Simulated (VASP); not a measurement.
Input of a VASP 6.6.1 run:

INCAR

```
SYSTEM = HC20
  ALGO = Normal
  DIPOL = 0.5 0.5 0.289
  EDIFF = 1E-7
  ENCUT = 520
  GGA = CA
  IDIPOL = 3
  ISIF = 2
  ISMEAR = 0
  LASPH = .TRUE.
  LCHARG = .TRUE.
  LDIPOL = .TRUE.
  LELF = .TRUE.
  LREAL = Auto
  LUSENCCL = .FALSE.
  LVACPOTAV = .TRUE.
  LVHAR = .TRUE.
  LWAVE = .FALSE.
  NBANDS = 108
  NELM = 100
  PREC = Accurate
  SIGMA = 0.05
```

File KPOINTS:

```
k-points
0
G
  4 4 1
  0 0 0
```

Contents of POSCAR:

```
HC20
1.0
    7.2015518731      0.0000000000      0.0000000000
   -3.3194130427      7.7907812636      0.0000000000
    0.0000000000      0.0000000000     22.7916832250
C H
40 2
Direct
    0.2501129010      0.1667043003      0.1755026147
    0.2501129010      0.6667043003      0.1755026147
    0.7501129009      0.1667043003      0.1755026147
    0.7501129009      0.6667043003      0.1755026147
    0.2498870990      0.3332956997      0.1755026147
    0.2498870990      0.8332956997      0.1755026147
    0.7498870990      0.3332956997      0.1755026147
    0.7498870990      0.8332956997      0.1755026147
    0.2501129010      0.4167043003      0.2291325538
    0.2501129010      0.9167043003      0.2291325538
    0.7501129009      0.4167043003      0.2291325538
    0.7501129009      0.9167043003      0.2291325538
    0.2498870990      0.0832956997      0.2291325538
    0.2498870991      0.5832956997      0.2291325538
    0.7498870990      0.0832956997      0.2291325538
    0.7498870990      0.5832956997      0.2291325538
    0.2500458055      0.1676520614      0.2827258575
    0.2500458055      0.6676520614      0.2827258575
    0.7500458055      0.1676520614      0.2827258575
    0.7500458055      0.6676520614      0.2827258575
    0.2499541945      0.3323479386      0.2827258575
    0.2499541945      0.8323479386      0.2827258575
    0.7499541945      0.3323479386      0.2827258575
    0.7499541945      0.8323479386      0.2827258575
    0.2500622594      0.4183368654      0.3365410697
    0.2500622594      0.9183368654      0.3365410697
    0.7500622594      0.4183368654      0.3365410697
    0.7500622594      0.9183368654      0.3365410697
    0.2499377406      0.0816631346      0.3365410697
    0.2499377406      0.5816631346      0.3365410697
    0.7499377406      0.0816631346      0.3365410697
    0.7499377406      0.5816631346      0.3365410697
    0.2501903787      0.1771682769      0.3857408485
    0.2501903787      0.6771682769      0.3857408485
    0.7501903787      0.1771682769      0.3857408485
    0.7501903787      0.6771682769      0.3857408485
    0.2498096213      0.3228317231      0.3857408485
    0.2498096213      0.8228317231      0.3857408485
    0.7498096213      0.3228317231      0.3857408485
    0.7498096213      0.8228317231      0.3857408485
    0.9998096213      0.2785497518      0.4335653110
    0.9998096213      0.3671136943      0.4335653110
```

Potentials or basis: VASP PAW LDA potentials, release 64 (C, H).

Command:

```sh
$ cat potpaw_LDA.64/C/POTCAR potpaw_LDA.64/H/POTCAR > POTCAR
$ mpirun -np 1 vasp_std > vasp.out
```

Task: Estimate the band gap on the k mesh.

Result: 0.02 eV (least direct gap 0.05 eV).

Task: Estimate the largest force.

Result: 6.943 eV/Å.

Forces on the atoms (eV/Å):
```
C   -2.633  6.311  1.117
C   -2.737  6.278  1.144
C   -2.682  6.276  1.093
C   -2.674  6.275  1.125
C    2.611 -6.319  1.136
C    2.752 -6.255  1.117
C    2.679 -6.280  1.084
C    2.668 -6.280  1.132
C   -0.135  0.384 -1.211
C   -0.182  0.380 -1.209
C   -0.146  0.384 -1.147
C   -0.181  0.380 -1.220
C    0.123 -0.370 -1.183
C    0.177 -0.386 -1.198
C    0.180 -0.365 -1.158
C    0.155 -0.397 -1.214
C    0.000 -0.114 -0.059
C   -0.019 -0.012 -0.014
C    0.036  0.114 -0.094
C    0.011 -0.025  0.041
C    0.000  0.059  0.024
C   -0.012 -0.016  0.019
C    0.122 -0.050 -0.100
C   -0.012  0.026  0.050
C    0.010  0.027 -0.064
C    0.007  0.030  0.024
C   -0.003 -0.058  0.149
C   -0.023 -0.094  0.004
C    0.053  0.264 -0.037
C    0.063 -0.056  0.004
C   -0.011  0.066  0.140
C   -0.068  0.025  0.012
C    0.296 -0.742  0.199
C    0.052 -0.194  0.134
C   -0.720 -1.003 -0.600
C    0.094 -0.219  0.057
C   -0.052  0.293 -0.119
C   -0.110  0.159  0.023
C   -1.228  0.234 -0.632
C   -0.084  0.227  0.053
H    1.090 -0.005  0.644
H    0.531  1.047  0.735
```

The LDA single point behind this (42 atoms in its input) took 5.4 min of wall time on one NVIDIA H100 GPU, with one MPI rank of AMD EPYC 7R13 (Zen 3). The host and GPU were shared, so the time is rough.
